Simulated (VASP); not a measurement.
Input of a VASP 6.6.1 run:

Contents of INCAR:

```
SYSTEM = Re2Te
PREC = Accurate
ENCUT = 600
EDIFF = 1E-6
ISMEAR = 0
SIGMA = 0.1
LREAL = .FALSE.
LASPH = .TRUE.
NELM = 120
ALGO = Normal
ISIF = 2
LWAVE = .FALSE.
LCHARG = .FALSE.
GGA = PE
NBANDS = 29
GGA_COMPAT = .FALSE.
```

KPOINTS

```
regular mesh
0
G
  6 2 4
  0 0 0
```

POSCAR

```
Re2Te
1.0
    3.0360088704      0.0000000000      0.0000000000
    0.0000000000      7.6553074097      0.0000000000
    0.0000000000      0.0000000000      4.4343169230
Re Te
4 2
Direct
    0.2384612305      0.3360424176      0.0000000000
    0.7615387695      0.6639575824      0.0000000000
    0.7384612305      0.1639575824      0.5000000000
    0.2615387695      0.8360424176      0.5000000000
    0.0000000000      0.0000000000      0.0000000000
    0.5000000000      0.5000000000      0.5000000000
```

Potentials or basis: VASP PAW PBE potentials, release 64 (Re, Te).

Run with:

```sh
$ cat potpaw_PBE.64/Re/POTCAR potpaw_PBE.64/Te/POTCAR > POTCAR
$ mpirun -np 1 vasp_std > vasp.out
```

(1) What does it give for the band gap on the k mesh?

(2) Predict the pressure.

## Answers

(1) zero (bands 20 and 21 overlap by 1.16 eV).

(2) 0.0 GPa.

Caveat: the k points lie up to 0.41 Å⁻¹ apart, too coarse for converged energies and pressures of a metal; spin-orbit coupling is left out, which moves the levels of the heavy elements.

Time and hardware: the PBE single point behind this (6 atoms in its input) took 1.7 min of wall time on one MPI rank of Intel Xeon Platinum 8175M (Skylake/Cascade Lake). The host was shared with other jobs.
